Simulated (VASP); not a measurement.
# BeTe in VASP: a series of runs

Runs on BeTe. Level: PBE. Tasks: single point.

All numbers are computed with VASP 6.6.1; they aren't measurements. Logs are shortened: lines on timing, memory, paths and dates and some standing lists are left out, and cuts for length are marked.

### Step 1. The cell of the first run

The cell holds a sheet with vacuum, 2 atoms: a = 3.917 Å, b = 5.540 Å, c = 14.000 Å, α = 90.00°, β = 90.00°, γ = 90.00°.

### Step 2. Single point, PBE

INCAR

```
ALGO     = Normal         # electronic algorithm
DIPOL    = 0.5 0.5 0.500
EDIFF    = 1E-6           # SCF threshold, eV
ENCUT    = 520            # plane-wave cutoff, eV
GGA      = PE             # functional
GGA_COMPAT= F            
IDIPOL   = 3            
ISIF     = 2              # what is computed and relaxed
ISMEAR   = 0              # smearing method
LASPH    = T              # aspherical terms in the spheres
LCHARG   = F              # write CHGCAR
LDIPOL   = T            
LREAL    = F              # projectors in reciprocal space
LWAVE    = F              # write WAVECAR
NBANDS   = 11             # bands
NELM     = 120            # most SCF steps
NELMDL   = -8           
PREC     = Accurate       # precision mode
SIGMA    = 0.1            # smearing width, eV
```

KPOINTS

```
k-points
0
Gamma
  4 4 1
```

POSCAR

```
BeTe
1.0
    3.9173720000      0.0000000000      0.0000000000
    0.0000000000      5.5400000000      0.0000000000
    0.0000000000      0.0000000000     14.0000000000
Be Te
1 1
Direct
    0.5000000000      0.5001000000      0.5000000000
    0.0000000000      0.2501000000      0.5000000000
```

Potentials or basis: VASP PAW PBE potentials, release 64 (Be, Te).

Launch:

```sh
> cat potpaw_PBE.64/Be/POTCAR potpaw_PBE.64/Te/POTCAR > POTCAR
> mpirun -np 1 vasp_std > vasp.out
```

OUTCAR:

```text
EDIFF = 1E-6
   ENCUT = 520
   GGA = PE
   ISIF = 2
   ISMEAR = 0
   LASPH = T
   LREAL = F
   NELM = 120
   NELMDL = -8
   PREC = Accurate

 ion  position               nearest neighbor table
   1  0.500  0.500  0.500-   2 2.40   2 2.40
   2  0.000  0.250  0.500-   1 2.40   1 2.40

  LATTYP: Found a simple orthorhombic cell.
 ALAT       =     3.9173720000
 B/A-ratio  =     1.4142134063
 C/A-ratio  =     3.5738244925

  Lattice vectors:

 A1 = (   3.9173720000,   0.0000000000,   0.0000000000)
 A2 = (   0.0000000000,   5.5400000000,   0.0000000000)
 A3 = (   0.0000000000,   0.0000000000,  14.0000000000)

Analysis of symmetry for initial positions (statically):
=====================================================================
 Subroutine PRICEL returns:
 Original cell was already a primitive cell.

 Routine SETGRP: Setting up the symmetry group for a
 simple orthorhombic supercell.

 Subroutine GETGRP returns: Found  4 space group operations
 (whereof  4 operations were pure point group operations)
 out of a pool of  8 trial point group operations.

The static configuration has the point symmetry C_2v.

Analysis of symmetry for dynamics (positions and initial velocities):
=====================================================================
 Subroutine PRICEL returns:
 Original cell was already a primitive cell.

 Routine SETGRP: Setting up the symmetry group for a
 simple orthorhombic supercell.

 Subroutine GETGRP returns: Found  4 space group operations
 (whereof  4 operations were pure point group operations)
 out of a pool of  8 trial point group operations.

The dynamic configuration has the point symmetry C_2v.

 Subroutine INISYM returns: Found  4 space group operations
 (whereof  4 operations are pure point group operations),
 and found     1 'primitive' translations

----------------------------------------------------------------------------------------

                                     Primitive cell

  volume of cell :     303.8314

  direct lattice vectors                    reciprocal lattice vectors
     3.917372000  0.000000000  0.000000000     0.255273178  0.000000000  0.000000000
     0.000000000  5.540000000  0.000000000     0.000000000  0.180505415  0.000000000
     0.000000000  0.000000000 14.000000000     0.000000000  0.000000000  0.071428571

  length of vectors
     3.917372000  5.540000000 14.000000000     0.255273178  0.180505415  0.071428571

  position of ions in fractional coordinates (direct lattice)
     0.500000000  0.500100000  0.500000000
     0.000000000  0.250100000  0.500000000

  ion indices of the primitive-cell ions
   primitive index   ion index
                 1           1
                 2           2

----------------------------------------------------------------------------------------

 KPOINTS: k-points

Automatic generation of k-mesh.
 Grid dimensions read from file:
 generate k-points for:    4    4    1

 Generating k-lattice:

  Cartesian coordinates                     Fractional coordinates (reciprocal lattice)
     0.063818295  0.000000000  0.000000000     0.250000000  0.000000000  0.000000000
     0.000000000  0.045126354  0.000000000     0.000000000  0.250000000  0.000000000
     0.000000000  0.000000000  0.071428571     0.000000000  0.000000000  1.000000000

  Length of vectors
     0.063818295  0.045126354  0.071428571

  Shift w.r.t. Gamma in fractional coordinates (k-lattice)
     0.000000000  0.000000000  0.000000000

 Subroutine IBZKPT returns following result:
 ===========================================

 Found      9 irreducible k-points:

 Following reciprocal coordinates:
            Coordinates               Weight
  0.000000  0.000000  0.000000      1.000000
  0.250000  0.000000  0.000000      2.000000
  0.500000  0.000000  0.000000      1.000000
  0.000000  0.250000  0.000000      2.000000
  0.250000  0.250000  0.000000      4.000000
  0.500000  0.250000  0.000000      2.000000
  0.000000  0.500000  0.000000      1.000000
  0.250000  0.500000  0.000000      2.000000
  0.500000  0.500000  0.000000      1.000000
   k-points           NKPTS =      9   k-points in BZ     NKDIM =      9   number of bands    NBANDS=     11
   number of dos      NEDOS =    301   number of ions     NIONS =      2
   total plane-waves  NPLWV = 136080
   dimension x,y,z NGX =    30 NGY =   42 NGZ =  108
   dimension x,y,z NGXF=    60 NGYF=   84 NGZF=  216
   ions per type =               1   1
   NGX,Y,Z   is equivalent  to a cutoff of  12.73, 12.60, 12.82 a.u.
   NGXF,Y,Z  is equivalent  to a cutoff of  25.46, 25.21, 25.65 a.u.
 SYSTEM =  unknown system
   PREC   = accura    normal or accurate (medium, high low for compatibility)
   ISTART =      0    job   : 0-new  1-cont  2-samecut
   ICHARG =      2    charge: 1-file 2-atom 10-const
   ISPIN  =      1    spin polarized calculation?
   LNONCOLLINEAR =      F non collinear calculations
   LSORBIT =      F    spin-orbit coupling
   LASPH  =      T    aspherical Exc in radial PAW
   ENCUT  =  520.0 eV  38.22 Ry    6.18 a.u.   7.28 10.30 26.03*2*pi/ulx,y,z
   NELM   =    120;   NELMIN=  2; NELMDL= -8     # of ELM steps
   EDIFF  = 0.1E-05   stopping-criterion for ELM
   LREAL  =      F    real-space projection
   EDIFFG = 0.1E-04   stopping-criterion for IOM
   NSW    =      0    number of steps for IOM
   IBRION =     -1    ionic relax: 0-MD 1-quasi-New 2-CG
   NFREE  =      0    steps in history (QN), initial steepest desc. (CG)
   ISIF   =      2    stress and relaxation
   ISYM   =      2    0-nonsym 1-usesym 2-fastsym
   POTIM  = 0.5000    time-step for ionic-motion
   TEBEG  =    0.0;   TEEND  =   0.0 temperature during run
   PSTRESS=    0.0 pullay stress
   NELECT =       8.0000    total number of electrons
   NUPDOWN=      -1.0000    fix difference up-down
   EMIN   =  10.00;   EMAX   =-10.00  energy-range for DOS
   EFERMI =   0.00;   METHOD = LEGACY
   ISMEAR =     0;   SIGMA  =   0.10  broadening in eV -4-tet -1-fermi 0-gaus
   EFERMI_NEDOS =   21; number of points for ismear=-14 and -15
   IALGO  =     38    algorithm
   IMIX   =      4    mixing-type and parameters
     AMIX     =   0.40;   BMIX     =  1.00
     AMIX_MAG =   1.60;   BMIX_MAG =  1.00
  volume/ion in A,a.u.               =     151.92      1025.18
  Fermi-wavevector in a.u.,A,eV,Ry     =   0.487036  0.920364  3.227351  0.237204
  Thomas-Fermi vector in A             =   1.488107
   LORBIT       =      0    0 simple, 1 ext, 2 COOP (PROOUT), +10 PAW based schemes
   GGA     = PE    functional components
   LHFCALC =     F    Hartree Fock is set to
   AEXX    =    0.0000 exact exchange contribution
   IVDW    =     0    specifies the selected vdW correction
   LEPSILON=     F    determine dielectric tensor
   LRPA    =     F    only Hartree local field effects (RPA)
 non-spin polarized calculation
 Gauss-broadening in eV      SIGMA  =   0.10
  energy-cutoff  :      520.00
  volume of cell :      303.83
 maximum number of plane-waves:      8201
 NGX is ok and might be reduce to    30

 dipolmoment           0.000000      0.000000     -0.000000 electrons x Angstroem

 number of electron       7.9999999 magnetization

 dipolmoment           0.000000      0.000000      0.000000 electrons x Angstroem

 Free energy of the ion-electron system (eV)
  ---------------------------------------------------
  ext. energy  EPLUGINS =         0.00000000
  ---------------------------------------------------
  free energy    TOTEN  =        -5.54009904 eV

  energy without entropy =       -5.54009904  energy(sigma->0) =       -5.54009904

 E-fermi :  -3.2451     XC(G=0):  -2.4002

 val. band max:       -3.6799206115   @ k =   0.5000   0.5000   0.0000
 cond. band min:      -2.8197841020   @ k =   0.5000   0.5000   0.0000
 fundamental gap:      0.8601365095
 Fermi energy:        -3.2451468327

 k-point     1 :       0.0000    0.0000    0.0000
  band No.  band energies     occupation
      1     -13.8957      2.00000
      2      -5.6887      2.00000
      3      -4.9019      2.00000
      4      -4.3790      2.00000
      5      -2.7358      0.00000
      6       0.4492      0.00000
      7       0.4526      0.00000
      8       0.9610      0.00000
      9       1.6130      0.00000
     10       2.4225      0.00000
     11       2.7688      0.00000

 k-point     2 :       0.2500    0.0000    0.0000
  band No.  band energies     occupation
      1     -13.6023      2.00000
      2      -6.4436      2.00000
      3      -5.2613      2.00000
      4      -4.4474      2.00000
      5      -2.3563      0.00000
      6      -0.0582      0.00000
      7       1.0354      0.00000
      8       1.5518      0.00000
      9       2.1938      0.00000
     10       2.9983      0.00000
     11       3.1719      0.00000

 k-point     3 :       0.5000    0.0000    0.0000
  band No.  band energies     occupation
      1     -13.2371      2.00000
      2      -7.7350      2.00000
      3      -4.9455      2.00000
      4      -3.7442      2.00000
      5      -2.0994      0.00000
      6      -1.0897      0.00000
      7       0.8220      0.00000
      8       1.3487      0.00000
      9       3.1134      0.00000
     10       3.4331      0.00000
     11       3.7337      0.00000
[... 57 lines left out ...]
 k-point     8 :       0.2500    0.5000    0.0000
  band No.  band energies     occupation
      1     -13.5708      2.00000
      2      -6.4432      2.00000
      3      -5.8292      2.00000
      4      -4.3388      2.00000
      5      -1.7668      0.00000
      6      -0.3812      0.00000
      7       1.9923      0.00000
      8       2.4013      0.00000
      9       2.4197      0.00000
     10       2.8186      0.00000
     11       3.2365      0.00000

 k-point     9 :       0.5000    0.5000    0.0000
  band No.  band energies     occupation
      1     -13.2091      2.00000
      2      -7.6549      2.00000
      3      -5.3900      2.00000
      4      -3.6799      2.00000
      5      -2.8198      0.00000
      6      -0.9376      0.00000
      7       2.9411      0.00000
      8       3.1403      0.00000
      9       3.3952      0.00000
     10       3.4097      0.00000
     11       3.8216      0.00000

------------------------ aborting loop because EDIFF is reached ----------------------------------------

 vacuum level on the upper side and lower side of the slab       (xc-potential included)        -0.007        -0.007

  FORCE on cell =-STRESS in cart. coord.  units (eV):
  Direction    XX          YY          ZZ          XY          YZ          ZX
  --------------------------------------------------------------------------------------
  -------------------------------------------------------------------------------------
  Total       -1.5675261     -3.1330719     -0.0014769      0.0000000      0.0000000      0.0000000
  in kB       -8.2659494    -16.5214563     -0.0077882      0.0000000      0.0000000      0.0000000
  external PRESSURE =      -8.2650646 kB  Pullay stress =       0.0000000 kB

 VOLUME and BASIS-vectors are now :
 -----------------------------------------------------------------------------
  energy-cutoff  :      520.00
  volume of cell :      303.83
      direct lattice vectors                 reciprocal lattice vectors
     3.917372000  0.000000000  0.000000000     0.255273178  0.000000000  0.000000000
     0.000000000  5.540000000  0.000000000     0.000000000  0.180505415  0.000000000
     0.000000000  0.000000000 14.000000000     0.000000000  0.000000000  0.071428571

 POSITION                                       TOTAL-FORCE (eV/Angst)
 -----------------------------------------------------------------------------------
      1.95869      2.77055      7.00000         0.000000     -1.986707      0.000000
      0.00000      1.38555      7.00000         0.000000      1.986707      0.000000
 -----------------------------------------------------------------------------------
    total drift:                               -0.000000     -0.000053     -0.000000

  FREE ENERGIE OF THE ION-ELECTRON SYSTEM (eV)
  ---------------------------------------------------
  free  energy   TOTEN  =        -5.5400990425 eV

  energy  without entropy=       -5.5400990424  energy(sigma->0) =       -5.54009904

 vacuum level on the upper side and lower side of the slab         1.593         1.593
```

Run time: 40 s. Hardware: 1 thread of Intel Xeon Platinum 8375C at 2.90GHz (Ice Lake), shared host; peak memory 0.36 GiB.

Results:

```yaml
Free_energy: -5.5401 eV
Largest_force: 1.987 eV/Å
Band_gap_on_the_k_mesh: 0.86 eV
```

Forces in eV/Å, atoms in the order of the input:
```
Be   0.000 -1.987  0.000
Te   0.000  1.987  0.000
```

Caveat: spin-orbit coupling is left out, which moves the levels of the heavy elements.

(Continued in part 2 of 2.)
